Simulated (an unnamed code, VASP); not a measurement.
## Two plane-wave programs on Bi4O

```xyz
5
Lattice="-4.2960 4.2960 2.0867 4.2960 -4.2960 2.0867 4.2960 4.2960 -2.0867" Properties=species:S:1:pos:R:3 pbc="T T T"
Bi    6.1124    0.0000    0.0000
Bi    2.4797    0.0000    0.0000
Bi    0.0000    6.1124    0.0000
Bi    0.0000    2.4797    0.0000
O     0.0000    0.0000    0.0000
```

Alike in both runs: functional PBE; k mesh 10 × 10 × 10; occupations gaussian, width 0.1 eV; no spin polarisation.

The unnamed code relaxed the structure, and its values are those at the end. VASP's run is a single point on that final structure, the one shown.

```csv
,VASP,unnamed code
version,VASP 6.6.1,unnamed code
potentials or method,"VASP PAW PBE potentials, release 64 (Bi_d, O)","scalar-relativistic, plane waves, PAW"
plane-wave cutoff (eV),520,420
valence electrons in the cell,66,66
```

```csv
,VASP,unnamed code,unnamed code less VASP
gap on the k mesh at the Fermi level (eV),none,none,-
pressure (GPa),-0.1,0.0,+0.05
rms of the force components (eV/Å),0.007,0.003,-0.0032
```

A gap of «none» marks a metal or a gap that the smearing closes. The functional is the same, so the differences come from potentials, cutoffs and numerics.

Neither program's run includes spin-orbit coupling.

Cost of the runs:

|  | unnamed code | VASP |
| --- | --- | --- |
| wall time | 5.7 min | not given |
| run on | 1 thread | 1 core |
| processor | Intel Xeon at 2.5 GHz (Skylake/Cascade Lake) | virtual AMD Turin |
| launch command | `dft run input.yaml --threads 1 --pin off --max-ram 2560MiB --backend cpu --events-out ev --progress --plain --runs-dir out` | `mpirun -np 1 vasp_std > vasp.out` |

Each run was timed once on a shared host, so it is rough. The unnamed code's time covers its whole relaxation, of 5 steps. The unnamed code was a development build.
